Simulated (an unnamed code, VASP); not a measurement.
**Al2Pt in VASP and in the unnamed code**

```
Al Pt
1.0
     0.00000    2.97353    2.97353
     2.97353    0.00000    2.97353
     2.97353    2.97353    0.00000
Al Pt
2 1
Direct
  0.25000 0.25000 0.25000
  0.75000 0.75000 0.75000
  0.00000 0.00000 0.00000
```

Alike in both runs: task single point; functional PBE; k mesh 11 × 11 × 11; occupations fermi-dirac, width 0.05 eV; no spin polarisation.

|  | VASP | unnamed code |
| --- | --- | --- |
| version | VASP 6.6.1 | unnamed code |
| potentials or method | VASP PAW PBE potentials, release 64 (Al, Pt) | norm-conserving pseudopotentials, scalar-relativistic |
| plane-wave cutoff (eV) | 500 | 1143 |
| valence electrons in the cell | 16 | 24 |

The unnamed code gave:

| Property | Result |
| --- | --- |
| pressure (GPa) | 0.1 |

Problem. Which values does VASP return?

Solution. Pressure (GPa): -0.2.

VASP's potentials hold 16 valence electrons a cell and the unnamed code's 24, so a difference there can come from the potentials and not from the codes.

Neither program's run includes spin-orbit coupling.

Cost of the runs:

- unnamed code: 4.8 s of wall time on 2 threads of an Intel Xeon Platinum 8259CL (Skylake/Cascade Lake), started by `dft run input.yaml --threads 2 --pin off --max-ram 5120MiB --backend cpu --events-out ev --progress --plain --runs-dir out`.

Each time is that of a single run on a shared host, so it is rough. A run may also have computed things that aren't shown. The unnamed code was a development build. These times show the scale of the cost.
